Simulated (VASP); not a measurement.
# SnO (P4/nmm) in VASP: notebook

The runs below take SnO through single point, with PBE.

All numbers are computed with VASP 6.6.1; they aren't measurements. Logs are shortened: lines on timing, memory, paths and dates and some standing lists are left out, and cuts for length are marked.

**1. The cell of the first run**

It takes space group P4/nmm (No. 129, tetragonal). Conventional cell: a = 3.799 Å, b = 3.799 Å, c = 4.696 Å, α = 90.00°, β = 90.00°, γ = 90.00°. Sn (site symmetry 4mm) has 4 O at 2.23 Å within 2.9 Å. Within 2.9 Å of O (site symmetry -4m2) lie 4 Sn at 2.23 Å and 4 O at 2.69 Å.

**2. Single point, PBE (z stretched by -3 %, then relaxed in part)**

INCAR reads:

```
SYSTEM = SnO
ALGO = Normal
EDIFF = 1E-6
ENCUT = 520
GGA = PE
ISIF = 2
ISMEAR = -1
LASPH = .True.
LCHARG = .True.
LELF = .True.
LREAL = .False.
LVHAR = .True.
LWAVE = .False.
NBANDS = 28
NELM = 80
PREC = Accurate
SIGMA = 0.05
```

KPOINTS reads:

```
k-points
0
Gamma
  12 12 10
  0 0 0
```

POSCAR reads:

```
SnO
1.0
    3.7986000000      0.0000000000      0.0000000000
    0.0000000000      3.7986000000      0.0000000000
    0.0000000000      0.0000000000      4.6955760000
Sn O
2 2
Direct
    0.5000000000      0.0000000000      0.2484664193
    0.0000000000      0.5000000000      0.7515335807
    0.0000000000      0.0000000000      0.0000000000
    0.5000000000      0.5000000000      0.0000000000
```

Potentials or basis: VASP PAW PBE potentials, release 64 (Sn_d, O).

Launch:

```sh
$ cat potpaw_PBE.64/Sn_d/POTCAR potpaw_PBE.64/O/POTCAR > POTCAR
$ mpirun -np 1 vasp_std > vasp.out
```

OUTCAR:

```text
SYSTEM = SnO
   EDIFF = 1E-6
   ENCUT = 520
   GGA = PE
   ISIF = 2
   ISMEAR = -1
   LASPH = .True.
   LREAL = .False.
   NELM = 80
   PREC = Accurate

 ion  position               nearest neighbor table
   1  0.500  0.000  0.248-   3 2.23   4 2.23   4 2.23   3 2.23   2 3.56   2 3.56   2 3.56   2 3.56
                             2 3.58   2 3.58   2 3.58   2 3.58
   2  0.000  0.500  0.752-   3 2.23   4 2.23   3 2.23   4 2.23   1 3.56   1 3.56   1 3.56   1 3.56
                             1 3.58   1 3.58   1 3.58   1 3.58
   3  0.000  0.000  0.000-   1 2.23   2 2.23   2 2.23   1 2.23
   4  0.500  0.500  0.000-   1 2.23   2 2.23   1 2.23   2 2.23

  LATTYP: Found a simple tetragonal cell.
 ALAT       =     3.7986000000
 C/A-ratio  =     1.2361333123

  Lattice vectors:

 A1 = (   3.7986000000,   0.0000000000,   0.0000000000)
 A2 = (   0.0000000000,   3.7986000000,   0.0000000000)
 A3 = (   0.0000000000,   0.0000000000,   4.6955760000)

Analysis of symmetry for initial positions (statically):
=====================================================================
 Subroutine PRICEL returns:
 Original cell was already a primitive cell.

 Routine SETGRP: Setting up the symmetry group for a
 simple tetragonal supercell.

 Subroutine GETGRP returns: Found 16 space group operations
 (whereof  8 operations were pure point group operations)
 out of a pool of 16 trial point group operations.

The static configuration has the point symmetry D_2d.
 The point group associated with its full space group is D_4h.

Analysis of symmetry for dynamics (positions and initial velocities):
=====================================================================
 Subroutine PRICEL returns:
 Original cell was already a primitive cell.

 Routine SETGRP: Setting up the symmetry group for a
 simple tetragonal supercell.

 Subroutine GETGRP returns: Found 16 space group operations
 (whereof  8 operations were pure point group operations)
 out of a pool of 16 trial point group operations.

The dynamic configuration has the point symmetry D_2d.
 The point group associated with its full space group is D_4h.

 Subroutine INISYM returns: Found 16 space group operations
 (whereof  8 operations are pure point group operations),
 and found     1 'primitive' translations

----------------------------------------------------------------------------------------

                                     Primitive cell

  volume of cell :      67.7542

  direct lattice vectors                    reciprocal lattice vectors
     3.798600000  0.000000000  0.000000000     0.263254883  0.000000000  0.000000000
     0.000000000  3.798600000  0.000000000     0.000000000  0.263254883  0.000000000
     0.000000000  0.000000000  4.695576000     0.000000000  0.000000000  0.212966418

  length of vectors
     3.798600000  3.798600000  4.695576000     0.263254883  0.263254883  0.212966418

  position of ions in fractional coordinates (direct lattice)
     0.500000000  0.000000000  0.248466419
     0.000000000  0.500000000  0.751533581
     0.000000000  0.000000000  0.000000000
     0.500000000  0.500000000  0.000000000

  ion indices of the primitive-cell ions
   primitive index   ion index
                 1           1
                 2           2
                 3           3
                 4           4

----------------------------------------------------------------------------------------

 KPOINTS: k-points

Automatic generation of k-mesh.
 Grid dimensions read from file:
 generate k-points for:   12   12   10

 Generating k-lattice:

  Cartesian coordinates                     Fractional coordinates (reciprocal lattice)
     0.021937907  0.000000000  0.000000000     0.083333333  0.000000000  0.000000000
     0.000000000  0.021937907  0.000000000     0.000000000  0.083333333  0.000000000
     0.000000000  0.000000000  0.021296642     0.000000000  0.000000000  0.100000000

  Length of vectors
     0.021937907  0.021937907  0.021296642

  Shift w.r.t. Gamma in fractional coordinates (k-lattice)
     0.000000000  0.000000000  0.000000000

 Subroutine IBZKPT returns following result:
 ===========================================

 Found    168 irreducible k-points:

 Following reciprocal coordinates:
            Coordinates               Weight
  0.000000  0.000000  0.000000      1.000000
  0.083333  0.000000  0.000000      4.000000
  0.166667  0.000000  0.000000      4.000000
  0.250000  0.000000  0.000000      4.000000
  0.333333  0.000000  0.000000      4.000000
  0.416667  0.000000  0.000000      4.000000
[... 16 lines left out ...]
  0.333333  0.333333  0.000000      4.000000
  0.416667  0.333333  0.000000      8.000000
 [... further k-points ...]
   k-points           NKPTS =    168   k-points in BZ     NKDIM =    168   number of bands    NBANDS=     28
   number of dos      NEDOS =    301   number of ions     NIONS =      4
   total plane-waves  NPLWV =  28224
   dimension x,y,z NGX =    28 NGY =   28 NGZ =   36
   dimension x,y,z NGXF=    56 NGYF=   56 NGZF=   72
   ions per type =               2   2
   NGX,Y,Z   is equivalent  to a cutoff of  12.25, 12.25, 12.75 a.u.
   NGXF,Y,Z  is equivalent  to a cutoff of  24.51, 24.51, 25.49 a.u.
 SYSTEM =  SnO
   PREC   = accura    normal or accurate (medium, high low for compatibility)
   ISTART =      0    job   : 0-new  1-cont  2-samecut
   ICHARG =      2    charge: 1-file 2-atom 10-const
   ISPIN  =      1    spin polarized calculation?
   LNONCOLLINEAR =      F non collinear calculations
   LSORBIT =      F    spin-orbit coupling
   LASPH  =      T    aspherical Exc in radial PAW
   ENCUT  =  520.0 eV  38.22 Ry    6.18 a.u.   7.06  7.06  8.73*2*pi/ulx,y,z
   NELM   =     80;   NELMIN=  2; NELMDL= -5     # of ELM steps
   EDIFF  = 0.1E-05   stopping-criterion for ELM
   LREAL  =      F    real-space projection
   EDIFFG = 0.1E-04   stopping-criterion for IOM
   NSW    =      0    number of steps for IOM
   IBRION =     -1    ionic relax: 0-MD 1-quasi-New 2-CG
   NFREE  =      0    steps in history (QN), initial steepest desc. (CG)
   ISIF   =      2    stress and relaxation
   ISYM   =      2    0-nonsym 1-usesym 2-fastsym
   POTIM  = 0.5000    time-step for ionic-motion
   TEBEG  =    0.0;   TEEND  =   0.0 temperature during run
   PSTRESS=    0.0 pullay stress
   NELECT =      40.0000    total number of electrons
   NUPDOWN=      -1.0000    fix difference up-down
   EMIN   =  10.00;   EMAX   =-10.00  energy-range for DOS
   EFERMI =   0.00;   METHOD = LEGACY
   ISMEAR =    -1;   SIGMA  =   0.05  broadening in eV -4-tet -1-fermi 0-gaus
   EFERMI_NEDOS =   21; number of points for ismear=-14 and -15
   IALGO  =     38    algorithm
   IMIX   =      4    mixing-type and parameters
     AMIX     =   0.40;   BMIX     =  1.00
     AMIX_MAG =   1.60;   BMIX_MAG =  1.00
  volume/ion in A,a.u.               =      16.94       114.31
  Fermi-wavevector in a.u.,A,eV,Ry     =   1.373355  2.595265 25.662004  1.886104
  Thomas-Fermi vector in A             =   2.498879
   LORBIT       =      0    0 simple, 1 ext, 2 COOP (PROOUT), +10 PAW based schemes
   GGA     = PE    functional components
   LHFCALC =     F    Hartree Fock is set to
   AEXX    =    0.0000 exact exchange contribution
   IVDW    =     0    specifies the selected vdW correction
   LEPSILON=     F    determine dielectric tensor
   LRPA    =     F    only Hartree local field effects (RPA)
 non-spin polarized calculation
  energy-cutoff  :      520.00
  volume of cell :       67.75
 maximum number of plane-waves:      1844
   NGX = 15   NGY = 15   NGZ = 17

 number of electron      40.0000000 magnetization

 Free energy of the ion-electron system (eV)
  ---------------------------------------------------
  ext. energy  EPLUGINS =         0.00000000
  ---------------------------------------------------
  free energy    TOTEN  =       -22.64414969 eV

  energy without entropy =      -22.64213887  energy(sigma->0) =      -22.64314428

 E-fermi :   7.6132     XC(G=0): -10.4642

 val. band max:        7.6039150523   @ k =   0.0000   0.0000   0.0000
 cond. band min:       7.6592151535   @ k =   0.4167   0.4167   0.0000
 fundamental gap:      0.0553001011
 Fermi energy:         7.6131631141

 k-point     1 :       0.0000    0.0000    0.0000
  band No.  band energies     occupation
      1     -14.4893      2.00000
      2     -14.0734      2.00000
      3     -14.0734      2.00000
      4     -14.0633      2.00000
      5     -14.0291      2.00000
      6     -14.0217      2.00000
[... 20 lines left out ...]
     27      14.1367      0.00000
     28      14.4981      0.00000

 k-point     2 :       0.0833    0.0000    0.0000
  band No.  band energies     occupation
      1     -14.4852      2.00000
      2     -14.0723      2.00000
      3     -14.0711      2.00000
      4     -14.0619      2.00000
      5     -14.0293      2.00000
      6     -14.0189      2.00000
[... 20 lines left out ...]
     27      14.2481      0.00000
     28      15.0868      0.00000

 k-point     3 :       0.1667    0.0000    0.0000
  band No.  band energies     occupation
      1     -14.4734      2.00000
      2     -14.0742      2.00000
      3     -14.0688      2.00000
      4     -14.0645      2.00000
      5     -14.0295      2.00000
      6     -14.0279      2.00000
[... 20 lines left out ...]
     27      14.3766      0.00000
     28      16.3826      0.00000

 k-point     4 :       0.2500    0.0000    0.0000
  band No.  band energies     occupation
      1     -14.4550      2.00000
      2     -14.1448      2.00000
      3     -14.0627      2.00000
      4     -14.0544      2.00000
      5     -14.0325      2.00000
      6     -14.0294      2.00000
[... 20 lines left out ...]
     27      14.5741      0.00000
     28      17.7854      0.00000

 k-point     5 :       0.3333    0.0000    0.0000
  band No.  band energies     occupation
      1     -14.4300      2.00000
      2     -14.2252      2.00000
      3     -14.0542      2.00000
      4     -14.0421      2.00000
      5     -14.0292      2.00000
      6     -14.0284      2.00000
[... 20 lines left out ...]
     27      14.8488      0.00000
     28      17.5470      0.00000

 k-point     6 :       0.4167    0.0000    0.0000
  band No.  band energies     occupation
      1     -14.3969      2.00000
      2     -14.2959      2.00000
      3     -14.0447      2.00000
      4     -14.0306      2.00000
      5     -14.0302      2.00000
      6     -14.0264      2.00000
[... 463 lines left out ...]
      5     -14.0313      2.00000
      6     -14.0256      2.00000
[... 20 lines left out ...]
     27      15.2819      0.00000
     28      15.9369      0.00000

 k-point    22 :       0.5000    0.2500    0.0000
  band No.  band energies     occupation
      1     -14.3960      2.00000
      2     -14.3960      2.00000
      3     -14.0359      2.00000
      4     -14.0359      2.00000
      5     -14.0317      2.00000
      6     -14.0317      2.00000
[... 20 lines left out ...]
     27      15.5894      0.00000
     28      15.5894      0.00000

 k-point    23 :       0.3333    0.3333    0.0000
  band No.  band energies     occupation
      1     -14.4369      2.00000
      2     -14.3551      2.00000
      3     -14.0440      2.00000
      4     -14.0412      2.00000
      5     -14.0332      2.00000
      6     -14.0172      2.00000
[... 20 lines left out ...]
     27      14.9587      0.00000
     28      16.0116      0.00000

 k-point    24 :       0.4167    0.3333    0.0000
  band No.  band energies     occupation
      1     -14.4326      2.00000
      2     -14.3924      2.00000
      3     -14.0435      2.00000
      4     -14.0393      2.00000
      5     -14.0290      2.00000
      6     -14.0135      2.00000
[... 20 lines left out ...]
     27      15.3104      0.00000
     28      15.6649      0.00000

 [... further k-points ...]
[... 5 lines left out ...]
  --------------------------------------------------------------------------------------
  -------------------------------------------------------------------------------------
  Total        1.9417048      1.9417048      1.4884939      0.0000000     -0.0000000      0.0000000
  in kB       45.9153384     45.9153384     35.1982960      0.0000000     -0.0000000      0.0000000
  external PRESSURE =      42.3429909 kB  Pullay stress =       0.0000000 kB

 VOLUME and BASIS-vectors are now :
 -----------------------------------------------------------------------------
  energy-cutoff  :      520.00
  volume of cell :       67.75
      direct lattice vectors                 reciprocal lattice vectors
     3.798600000  0.000000000  0.000000000     0.263254883  0.000000000  0.000000000
     0.000000000  3.798600000  0.000000000     0.000000000  0.263254883  0.000000000
     0.000000000  0.000000000  4.695576000     0.000000000  0.000000000  0.212966418

 POSITION                                       TOTAL-FORCE (eV/Angst)
 -----------------------------------------------------------------------------------
      1.89930      0.00000      1.16669         0.000000      0.000000      0.084766
      0.00000      1.89930      3.52888         0.000000      0.000000     -0.084766
      0.00000      0.00000      0.00000         0.000000     -0.000000      0.000000
      1.89930      1.89930      0.00000        -0.000000      0.000000      0.000000
 -----------------------------------------------------------------------------------
    total drift:                                0.000000      0.000000     -0.000000

  FREE ENERGIE OF THE ION-ELECTRON SYSTEM (eV)
  ---------------------------------------------------
  free  energy   TOTEN  =       -22.6441496860 eV

  energy  without entropy=      -22.6421388745  energy(sigma->0) =      -22.64314428
```

Wall time 6.4 min (1 thread of AMD EPYC (Zen 3), shared host); peak memory 0.33 GiB.

What came out:

```yaml
Free_energy: -22.6441 eV
Pressure: 4.2 GPa
Largest_force: 0.085 eV/Å
Band_gap_on_the_k_mesh: zero (bands 20 and 21 overlap by 0.27 eV)
```

Forces on the atoms (eV/Å):
```
Sn   0.000  0.000  0.085
Sn   0.000  0.000 -0.085
O    0.000  0.000  0.000
O    0.000  0.000  0.000
```

Stress tensor (GPa, compression positive):
```
4.59 0.00 0.00
0.00 4.59 0.00
0.00 0.00 3.52
```

Caveat: the cell differs from its parent crystal (z stretched by -3 %, then relaxed in part); the cell stands under pressure; semilocal functionals underestimate gaps, and a narrow one can read as zero; spin-orbit coupling is left out, which moves the levels of the heavy elements.

(Continued in part 2 of 2.)

The gap in the log of VASP goes by the Fermi energy; the results here count the filled bands.